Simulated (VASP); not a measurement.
# Hf3H4 (I4/mmm) in VASP: relaxation of cell and atoms with PBE

Aim: the relaxation of cell and atoms of Hf3H4 with PBE.

All numbers are computed with VASP 6.6.1; they aren't measurements. Logs are shortened: lines on timing, memory, paths and dates and some standing lists are left out, and cuts for length are marked.

### Step 1. The cell of the first run

Symmetry: I4/mmm, No. 139, tetragonal system. The conventional cell has a = 3.320 Å, b = 3.320 Å, c = 14.100 Å, α = 90.00°, β = 90.00°, γ = 90.00°. Hf (site symmetry 4/mmm) has 8 H at 2.03 Å within 2.7 Å. Within 2.7 Å of Hf (site symmetry 4mm) lie 4 H at 2.03 Å. H (site symmetry 2mm) has 4 Hf at 2.03 Å and 5 H at 2.35 Å within 2.7 Å.

### Step 2. Relaxation of cell and atoms, PBE

Input file INCAR:

```
PREC = Accurate
ENCUT = 600
EDIFF = 1E-7
ISMEAR = 0
SIGMA = 0.2
LREAL = F
LASPH = T
NELM = 80
ALGO = Normal
ISIF = 3
LWAVE = F
LCHARG = F
GGA = PE
IBRION = 2
NSW = 36
EDIFFG = -0.08
```

Input file KPOINTS:

```
regular mesh
0
Gamma
  7 7 7
```

Input file POSCAR:

```
Hf3H4
1.0
   -1.6600000000      1.6600000000      7.0500000000
    1.6600000000     -1.6600000000      7.0500000000
    1.6600000000      1.6600000000     -7.0500000000
Hf H
3 4
Direct
    0.0000000000      0.0000000000      0.0000000000
    0.3333000000      0.3333000000      0.0000000000
    0.6667000000      0.6667000000      0.0000000000
    0.5833000000      0.0833000000      0.5000000000
    0.0833000000      0.5833000000      0.5000000000
    0.4167000000      0.9167000000      0.5000000000
    0.9167000000      0.4167000000      0.5000000000
```

Potentials or basis: VASP PAW PBE potentials, release 64 (Hf_pv, H).

On the command line:

```sh
> cat potpaw_PBE.64/Hf_pv/POTCAR potpaw_PBE.64/H/POTCAR > POTCAR
> mpirun -np 1 vasp_std > vasp.out
```

OUTCAR:

```text
PREC = Accurate
   ENCUT = 600
   EDIFF = 1E-7
   ISMEAR = 0
   LREAL = F
   LASPH = T
   NELM = 80
   ISIF = 3
   GGA = PE
   IBRION = 2
   NSW = 36
   EDIFFG = -0.08

 ion  position               nearest neighbor table
   1  0.000  0.000  0.000-   6 2.03   7 2.03   4 2.03   5 2.03   4 2.03   5 2.03   7 2.03   6 2.03
                             2 3.32   3 3.32   2 3.32   3 3.32   2 3.32   3 3.32   3 3.32   2 3.32
   2  0.333  0.333  0.000-   6 2.03   7 2.03   7 2.03   6 2.03   3 3.32   3 3.32   3 3.32   3 3.32
                             1 3.32   1 3.32   1 3.32   1 3.32
   3  0.667  0.667  0.000-   4 2.03   5 2.03   4 2.03   5 2.03   2 3.32   2 3.32   2 3.32   2 3.32
                             1 3.32   1 3.32   1 3.32   1 3.32
   4  0.583  0.083  0.500-   1 2.03   1 2.03   3 2.03   3 2.03
   5  0.083  0.583  0.500-   1 2.03   1 2.03   3 2.03   3 2.03
   6  0.417  0.917  0.500-   1 2.03   1 2.03   2 2.03   2 2.03
   7  0.917  0.417  0.500-   1 2.03   1 2.03   2 2.03   2 2.03

  LATTYP: Found a body centered tetragonal cell.
 ALAT       =     3.3200000000
 C/A-ratio  =     4.2469879518

  Lattice vectors:

 A1 = (  -1.6600000000,   1.6600000000,   7.0500000000)
 A2 = (   1.6600000000,  -1.6600000000,   7.0500000000)
 A3 = (   1.6600000000,   1.6600000000,  -7.0500000000)

Analysis of symmetry for initial positions (statically):
=====================================================================
 Subroutine PRICEL returns:
 Original cell was already a primitive cell.

 Routine SETGRP: Setting up the symmetry group for a
 body centered tetragonal supercell.

 Subroutine GETGRP returns: Found 16 space group operations
 (whereof 16 operations were pure point group operations)
 out of a pool of 16 trial point group operations.

The static configuration has the point symmetry D_4h.

Analysis of symmetry for dynamics (positions and initial velocities):
=====================================================================
 Subroutine PRICEL returns:
 Original cell was already a primitive cell.

 Routine SETGRP: Setting up the symmetry group for a
 body centered tetragonal supercell.

 Subroutine GETGRP returns: Found 16 space group operations
 (whereof 16 operations were pure point group operations)
 out of a pool of 16 trial point group operations.

The dynamic configuration has the point symmetry D_4h.

 Subroutine INISYM returns: Found 16 space group operations
 (whereof 16 operations are pure point group operations),
 and found     1 'primitive' translations

----------------------------------------------------------------------------------------

                                     Primitive cell

  volume of cell :      77.7079

  direct lattice vectors                    reciprocal lattice vectors
    -1.660000000  1.660000000  7.050000000     0.000000000  0.301204819  0.070921986
     1.660000000 -1.660000000  7.050000000     0.301204819  0.000000000  0.070921986
     1.660000000  1.660000000 -7.050000000     0.301204819  0.301204819  0.000000000

  length of vectors
     7.430592170  7.430592170  7.430592170     0.309441871  0.309441871  0.425967940

  position of ions in fractional coordinates (direct lattice)
     0.000000000  0.000000000  0.000000000
     0.333300000  0.333300000  0.000000000
     0.666700000  0.666700000  0.000000000
     0.583300000  0.083300000  0.500000000
     0.083300000  0.583300000  0.500000000
     0.416700000  0.916700000  0.500000000
     0.916700000  0.416700000  0.500000000

  ion indices of the primitive-cell ions
   primitive index   ion index
                 1           1
                 2           2
                 3           3
                 4           4
                 5           5
                 6           6
                 7           7

----------------------------------------------------------------------------------------

 KPOINTS: regular mesh

Automatic generation of k-mesh.
 Grid dimensions read from file:
 generate k-points for:    7    7    7

 Generating k-lattice:

  Cartesian coordinates                     Fractional coordinates (reciprocal lattice)
     0.000000000  0.043029260  0.010131712     0.142857143 -0.000000000  0.000000000
     0.043029260  0.000000000  0.010131712    -0.000000000  0.142857143  0.000000000
     0.043029260  0.043029260  0.000000000     0.000000000  0.000000000  0.142857143

  Length of vectors
     0.044205982  0.044205982  0.060852563

  Shift w.r.t. Gamma in fractional coordinates (k-lattice)
     0.000000000  0.000000000  0.000000000

 Subroutine IBZKPT returns following result:
 ===========================================

 Found     40 irreducible k-points:

 Following reciprocal coordinates:
            Coordinates               Weight
  0.000000  0.000000  0.000000      1.000000
  0.142857  0.000000 -0.000000      8.000000
  0.285714 -0.000000  0.000000      8.000000
  0.428571  0.000000  0.000000      8.000000
  0.142857  0.142857  0.000000      8.000000
  0.285714  0.142857  0.000000     16.000000
[... 16 lines left out ...]
 -0.142857  0.285714  0.142857      8.000000
 -0.428571  0.428571  0.142857      8.000000
 [... further k-points ...]
   k-points           NKPTS =     40   k-points in BZ     NKDIM =     40   number of bands    NBANDS=     21
   number of dos      NEDOS =    301   number of ions     NIONS =      7
   total plane-waves  NPLWV = 216000
   dimension x,y,z NGX =    60 NGY =   60 NGZ =   60
   dimension x,y,z NGXF=   120 NGYF=  120 NGZF=  120
   ions per type =               3   4
   NGX,Y,Z   is equivalent  to a cutoff of  13.42, 13.42, 13.42 a.u.
   NGXF,Y,Z  is equivalent  to a cutoff of  26.85, 26.85, 26.85 a.u.
 SYSTEM =  unknown system
   PREC   = accura    normal or accurate (medium, high low for compatibility)
   ISTART =      0    job   : 0-new  1-cont  2-samecut
   ICHARG =      2    charge: 1-file 2-atom 10-const
   ISPIN  =      1    spin polarized calculation?
   LNONCOLLINEAR =      F non collinear calculations
   LSORBIT =      F    spin-orbit coupling
   LASPH  =      T    aspherical Exc in radial PAW
   ENCUT  =  600.0 eV  44.10 Ry    6.64 a.u.  14.84 14.84 14.84*2*pi/ulx,y,z
   NELM   =     80;   NELMIN=  2; NELMDL= -5     # of ELM steps
   EDIFF  = 0.1E-06   stopping-criterion for ELM
   LREAL  =      F    real-space projection
   EDIFFG = -.8E-01   stopping-criterion for IOM
   NSW    =     36    number of steps for IOM
   IBRION =      2    ionic relax: 0-MD 1-quasi-New 2-CG
   NFREE  =      1    steps in history (QN), initial steepest desc. (CG)
   ISIF   =      3    stress and relaxation
   ISYM   =      2    0-nonsym 1-usesym 2-fastsym
   POTIM  = 0.5000    time-step for ionic-motion
   TEBEG  =    0.0;   TEEND  =   0.0 temperature during run
   PSTRESS=    0.0 pullay stress
   NELECT =      34.0000    total number of electrons
   NUPDOWN=      -1.0000    fix difference up-down
   EMIN   =  10.00;   EMAX   =-10.00  energy-range for DOS
   EFERMI =   0.00;   METHOD = LEGACY
   ISMEAR =     0;   SIGMA  =   0.20  broadening in eV -4-tet -1-fermi 0-gaus
   EFERMI_NEDOS =   21; number of points for ismear=-14 and -15
   IALGO  =     38    algorithm
   IMIX   =      4    mixing-type and parameters
     AMIX     =   0.40;   BMIX     =  1.00
     AMIX_MAG =   1.60;   BMIX_MAG =  1.00
  volume/ion in A,a.u.               =      11.10        74.91
  Fermi-wavevector in a.u.,A,eV,Ry     =   1.242833  2.348613 21.016013  1.544633
  Thomas-Fermi vector in A             =   2.377170
   LORBIT       =      0    0 simple, 1 ext, 2 COOP (PROOUT), +10 PAW based schemes
   GGA     = PE    functional components
   LHFCALC =     F    Hartree Fock is set to
   AEXX    =    0.0000 exact exchange contribution
   IVDW    =     0    specifies the selected vdW correction
   LEPSILON=     F    determine dielectric tensor
   LRPA    =     F    only Hartree local field effects (RPA)
 conjugate gradient relaxation of ions
 non-spin polarized calculation
 Gauss-broadening in eV      SIGMA  =   0.20
  energy-cutoff  :      600.00
  volume of cell :       77.71
 maximum number of plane-waves:      2620
   NGX = 29   NGY = 29   NGZ = 29

--------------------------------------- Ionic step        1  -------------------------------------------

 number of electron      33.9999999 magnetization

 Free energy of the ion-electron system (eV)
  ---------------------------------------------------
  ext. energy  EPLUGINS =         0.00000000
  ---------------------------------------------------
  free energy    TOTEN  =       -45.95173033 eV

  energy without entropy =      -45.88349162  energy(sigma->0) =      -45.91761097

------------------------ aborting loop because EDIFF is reached ----------------------------------------

  FORCE on cell =-STRESS in cart. coord.  units (eV):
  Direction    XX          YY          ZZ          XY          YZ          ZX
  --------------------------------------------------------------------------------------
  -------------------------------------------------------------------------------------
  Total       -0.2902434     -0.2902434     -0.1428054      0.0000000     -0.0000000      0.0000000
  in kB       -5.9842206     -5.9842206     -2.9443536      0.0000000     -0.0000000      0.0000000
  external PRESSURE =      -4.9709316 kB  Pullay stress =       0.0000000 kB
[... 108 lines left out ...]
  energy  without entropy=      -46.2281243933  energy(sigma->0) =      -46.25027432

--------------------------------------- Ionic step        4  -------------------------------------------

 number of electron      34.0000000 magnetization

 Free energy of the ion-electron system (eV)
  ---------------------------------------------------
  ext. energy  EPLUGINS =         0.00000000
  ---------------------------------------------------
  free energy    TOTEN  =       -46.27428806 eV

  energy without entropy =      -46.22984072  energy(sigma->0) =      -46.25206439

 E-fermi :   4.6663     XC(G=0): -11.2767

 val. band max:        4.6594185949   @ k =   0.4286   0.1429  -0.0000
 cond. band min:       4.6760542664   @ k =   0.1429   0.0000  -0.0000
 fundamental gap:      0.0166356715
 Fermi energy:         4.6663343337

 k-point     1 :       0.0000    0.0000    0.0000
  band No.  band energies     occupation
      1     -26.4615      2.00000
      2     -26.2050      2.00000
      3     -26.2050      2.00000
      4     -26.0743      2.00000
      5     -25.7400      2.00000
      6     -25.7400      2.00000
[... 550 lines left out ...]
      5     -26.0094      2.00000
      6     -25.8318      2.00000
[... 13 lines left out ...]
     20       6.8460      0.00000
     21       7.6063      0.00000

 [... further k-points ...]

------------------------ aborting loop because EDIFF is reached ----------------------------------------

  FORCE on cell =-STRESS in cart. coord.  units (eV):
  Direction    XX          YY          ZZ          XY          YZ          ZX
  --------------------------------------------------------------------------------------
  -------------------------------------------------------------------------------------
  Total        0.0905252      0.0905252      0.2044515      0.0000000      0.0000000     -0.0000000
  in kB        1.8927971      1.8927971      4.2748901      0.0000000      0.0000000     -0.0000000
  external PRESSURE =       2.6868281 kB  Pullay stress =       0.0000000 kB
[... 22 lines left out ...]
  FREE ENERGIE OF THE ION-ELECTRON SYSTEM (eV)
  ---------------------------------------------------
  free  energy   TOTEN  =       -46.2742880579 eV

  energy  without entropy=      -46.2298407212  energy(sigma->0) =      -46.25206439

 reached required accuracy - stopping structural energy minimisation
```

Wall time 17 min (1 thread of Intel Xeon 8259CL, shared host); peak memory 0.56 GiB.

What came out:

```
Free energy                           : -46.2743 eV
Relaxed volume                        : 10.95 Å³/atom
Relaxed cell                          : a = 7.407 Å, b = 7.407 Å, c = 7.407 Å, α = 154.24°, β = 154.24°, γ = 36.74°
Space group after relaxing (to 0.1 Å) : I4/mmm (No. 139)
Energy gained by relaxing             : 46.1 meV/atom
Ionic steps                           : 4
Pressure after relaxing               : 0.3 GPa
Largest force after relaxing          : 0.065 eV/Å
Band gap on the k mesh                : zero (bands 17 and 18 overlap by 1.36 eV)
```

Forces on the atoms (eV/Å):
```
Hf   0.000  0.000  0.000
Hf   0.000  0.000  0.011
Hf   0.000  0.000 -0.011
H    0.000  0.000  0.065
H    0.000  0.000  0.065
H    0.000  0.000 -0.065
H    0.000  0.000 -0.065
```

The path:
```csv
step,energy change (eV),largest force (eV/Å),pressure (GPa),volume (Å³)
1,0.0000,2.0044,-0.50,77.71
2,-0.2820,0.7856,-0.92,77.32
3,-0.3207,0.0818,-0.60,77.13
4,-0.3226,0.0649,0.27,76.63
```

Final structure:
```yaml
crystal:
  lattice:
    - [-1.65082, 1.65082, 7.02937]
    - [1.65082, -1.65082, 7.02937]
    - [1.65082, 1.65082, -7.02937]
  atoms:
    - { symbol: Hf, position: [0.00000, 0.00000, 0.00000] }
    - { symbol: Hf, position: [0.32299, 0.32299, 0.00000] }
    - { symbol: Hf, position: [0.67701, 0.67701, 0.00000] }
    - { symbol: H, position: [0.58284, 0.08284, 0.50000] }
    - { symbol: H, position: [0.08284, 0.58284, 0.50000] }
    - { symbol: H, position: [0.41716, 0.91716, 0.50000] }
    - { symbol: H, position: [0.91716, 0.41716, 0.50000] }
```

Caveat: spin-orbit coupling is left out, which moves the levels of the heavy elements; the relaxation stopped at a loose force limit of 0.08 eV/Å, so its end isn't a converged minimum.
